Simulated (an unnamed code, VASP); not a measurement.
SnO2: VASP beside the unnamed code

INCAR

```
SYSTEM = SnO2
PREC = Accurate
ENCUT = 520
EDIFF = 1E-7
ISMEAR = 0
SIGMA = 0.05
LREAL = .FALSE.
LASPH = .TRUE.
NELM = 100
ALGO = Normal
ISIF = 2
LWAVE = .FALSE.
LCHARG = .TRUE.
LELF = .TRUE.
LVHAR = .TRUE.
NBANDS = 35
```

File KPOINTS:

```
Automatic mesh
0
G
  6 6 8
  0 0 0
```

Contents of POSCAR:

```
SnO2
1.0
    4.5796333314      0.0000000000      0.0000000000
    0.0000000000      4.8659738812      0.0000000000
    0.0000000000      0.0000000000      3.1900194031
Sn O
2 4
Direct
    0.5000000000      0.5000000000      0.5000000000
    0.0000000000      0.0000000000      0.0000000000
    0.3055669669      0.3065721211      0.0000000000
    0.8055669669      0.1934278789      0.5000000000
    0.1944330331      0.8065721211      0.5000000000
    0.6944330331      0.6934278789      0.0000000000
```

Input for the unnamed code:

```yaml
crystal:
  lattice:
    - [4.5796333314, 0.0, 0.0]
    - [0.0, 4.8659738812, 0.0]
    - [0.0, 0.0, 3.1900194031]
  atoms:
    - { symbol: Sn, position: [0.5, 0.5, 0.5] }
    - { symbol: Sn, position: [0.0, 0.0, 0.0] }
    - { symbol: O, position: [0.3055669669, 0.3065721211, 0.0] }
    - { symbol: O, position: [0.8055669669, 0.1934278789, 0.5] }
    - { symbol: O, position: [0.1944330331, 0.8065721211, 0.5] }
    - { symbol: O, position: [0.6944330331, 0.6934278789, 0.0] }
basis:
  ecutwfc: 420
kpoints:
  mp_grid: { grid: [6, 6, 8] }
hamiltonian:
  xc: lda
scf:
  occupations: { method: gaussian, width: 0.05 }
output:
  forces: true
  stress: true
  eigenvalues: true
```

Change from the starting cell: strain -0.0300 x Voigt [1, -1, 0, 0, 0, 0], atoms carried along.

Alike in both runs: task single point; functional LDA; k mesh 6 × 6 × 8; occupations gaussian, width 0.05 eV; no spin polarisation.

|  | VASP | unnamed code |
| --- | --- | --- |
| version | VASP 6.6.1 | unnamed code |
| potentials or method | VASP PAW LDA potentials, release 64 (Sn_d, O) | scalar-relativistic, plane waves, PAW |
| plane-wave cutoff (eV) | 520 | 420 |
| valence electrons in the cell | 52 | 52 |

```tsv
	VASP	unnamed code	unnamed code less VASP
gap on the k mesh at the Fermi level (eV)	1.18	1.15	-0.035
least direct gap on the mesh (eV)	1.18	1.15	-0.035
pressure (GPa)	1.1	0.0	-1.07
traceless stress, the component that is largest in VASP (GPa)	-2.63	-2.53	+0.097
rms of the force components (eV/Å)	0.019	0.019	+0.0002
```

LDA's correlation is that of Perdew and Zunger in VASP and of Perdew and Wang (1992) in the unnamed code. Atom by atom the forces differ by 0.010 eV/Å (rms over components).

Cost of the runs:

|  | VASP | unnamed code |
| --- | --- | --- |
| wall time | not given | 19 s |
| run on | 1 core | 1 thread |
| processor | Intel Xeon 6975P-C (Granite Rapids) | Intel Xeon at 2.5 GHz (Skylake/Cascade Lake) |
| launch command | `mpirun -np 1 vasp_std > vasp.out` | `dft run input.yaml --threads 1 --pin off --max-ram 2560MiB --backend cpu --events-out ev --progress --plain --runs-dir out` |

Each run was timed once on a host shared with other jobs, which can slow it. A run may also have computed things that aren't shown. The unnamed code was a development build.
